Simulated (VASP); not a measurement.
Wanted: the native input for a VASP 6.6.1 run.

* Task: single point
* Functional: PBE
* Potentials or basis: VASP PAW PBE potentials, release 64 (W_sv, Bi_d)
* Cutoff: 520 eV
* k mesh: 12 × 12 × 12
* Occupations: fermi-dirac, width 0.1 eV
* Spin: no spin polarisation
* Dipole correction: no
* Further INCAR settings: ALGO = Normal; EDIFF = 1e-06; NBANDS = 22

The structure of BiW (zincblende type) lies in POSCAR:

```
BiW
1.0
    0.0000000000      2.8844976057      2.8844976057
    2.8844976057      0.0000000000      2.8844976057
    2.8844976057      2.8844976057      0.0000000000
W Bi
1 1
Direct
    0.0000000000      0.0000000000      0.0000000000
    0.2500000000      0.2500000000      0.2500000000
```

One way to write it, as run:

INCAR

```
PREC     = Accurate       # precision mode
ENCUT    = 520            # plane-wave cutoff, eV
EDIFF    = 1E-6           # SCF threshold, eV
ISMEAR   = -1             # smearing method
SIGMA    = 0.1            # smearing width, eV
LREAL    = False          # projectors in reciprocal space
LASPH    = True           # aspherical terms in the spheres
NELM     = 80             # most SCF steps
ALGO     = Normal         # electronic algorithm
ISIF     = 2              # what is computed and relaxed
LWAVE    = False          # write WAVECAR
LCHARG   = True           # write CHGCAR
GGA      = PE             # functional
LELF     = True           # ELF
LVHAR    = True         
NBANDS   = 22             # bands
```

KPOINTS

```
Automatic mesh
0
Gamma
  12 12 12
```

Potentials or basis: VASP PAW PBE potentials, release 64 (W_sv, Bi_d).

The run is started by

```bash
$ cat potpaw_PBE.64/W_sv/POTCAR potpaw_PBE.64/Bi_d/POTCAR > POTCAR
$ mpirun -np 1 vasp_std > vasp.out
```

It gave:

```
Pressure               : 38.4 GPa
Band gap on the k mesh : zero (an odd number of electrons rules out a gap without spin polarisation)
```

Caveat: the cell stands under pressure; spin-orbit coupling is left out, which moves the levels of the heavy elements.

It took 50 s on 1 thread of Intel(R) Xeon(R) Platinum 8259CL CPU @ 2.50GHz (Skylake/Cascade Lake), on a shared host, peak memory 0.22 GiB.
